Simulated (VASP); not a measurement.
A run of VASP 6.6.1:

INCAR

```
PREC = Accurate
ENCUT = 520
EDIFF = 1E-7
ISMEAR = 0
SIGMA = 0.01
LREAL = Auto
LASPH = T
NELM = 150
ALGO = Normal
ISIF = 2
LWAVE = F
LCHARG = F
ISPIN = 2
MAGMOM = 0 0 0 0 0 0 0 0 0 0 0 0 0 0 0 0.03 0.03 0.05 0.55 0.33 0.01 0.06 0 0.36 0.01 0.06 0 0.01 0 0 0.01
LORBIT = 11
NUPDOWN = 2.0
GGA = PE
NBANDS = 88
```

File KPOINTS:

```
Automatic mesh
0
Gamma
  1 1 1
  0.25 0.25 0.25
```

The input POSCAR:

```
Al15N15O
1.0
    6.2595139128      0.0000000578      0.0000000000
   -3.1297570064      5.4208980350      0.0000000000
    0.0000000000      0.0000000000     10.0348065929
Al O N
15 1 15
Direct
    0.3339123700      0.1683017992      0.2517760653
    0.3369962538      0.1662624986      0.7511146094
    0.1673217816      0.3356418600      1.0004185717
    0.3394946178      0.6696261838      0.2519266011
    0.1714818985      0.8354260642      0.4981343105
    0.3385648802      0.6758112994      0.7479443661
    0.1674906658      0.8345954502      1.0013803471
    0.8319788204      0.1623902144      0.2511249514
    0.6666813708      0.3312279909      0.4981366178
    0.8279957909      0.1650329078      0.7479241854
    0.6678430969      0.3355040977      1.0012595450
    0.8356523230      0.6668119464      0.2488670967
    0.6723335846      0.8280449909      0.5026429269
    0.8362514119      0.6673505938      0.7499191325
    0.6692843441      0.8336600718      0.9985635010
    0.3421019446      0.1605606455      0.4355078901
    0.1686986652      0.3329767867      0.1919601989
    0.3333924846      0.1690216697      0.9410079279
    0.1691380471      0.3353294953      0.7131641186
    0.3604773826      0.7074748495      0.4355281947
    0.1705840247      0.8346176298      0.1902835411
    0.3338025572      0.6706717197      0.9394790527
    0.1701864441      0.8372068129      0.6875606974
    0.7918554301      0.1394290852      0.4347417525
    0.6675407678      0.3320620667      0.1900639470
    0.8320667517      0.1694248910      0.9393481059
    0.6663166284      0.3331140323      0.6874519781
    0.8374463185      0.6648825370      0.4391098872
    0.6712807706      0.8302606451      0.1859020779
    0.8350366416      0.6680176350      0.9388764086
    0.6713684571      0.8323485204      0.6923063384
```

Potentials or basis: VASP PAW PBE potentials, release 64 (Al, O, N).

Run with:

```console
$ cat potpaw_PBE.64/Al/POTCAR potpaw_PBE.64/O/POTCAR potpaw_PBE.64/N/POTCAR > POTCAR
$ mpirun -np 1 vasp_std > vasp.out
```

Hardware: 1 thread of Intel(R) Xeon(R) 6975P-C (Granite Rapids), with other jobs on the host.

**Question.** Estimate the wall time of this run.

**Answer.** Run time: 6.7 min on 1 thread of Intel(R) Xeon(R) 6975P-C (Granite Rapids), on a shared host, peak memory 0.7 GiB. Counts: scf iterations 20, k points 6.
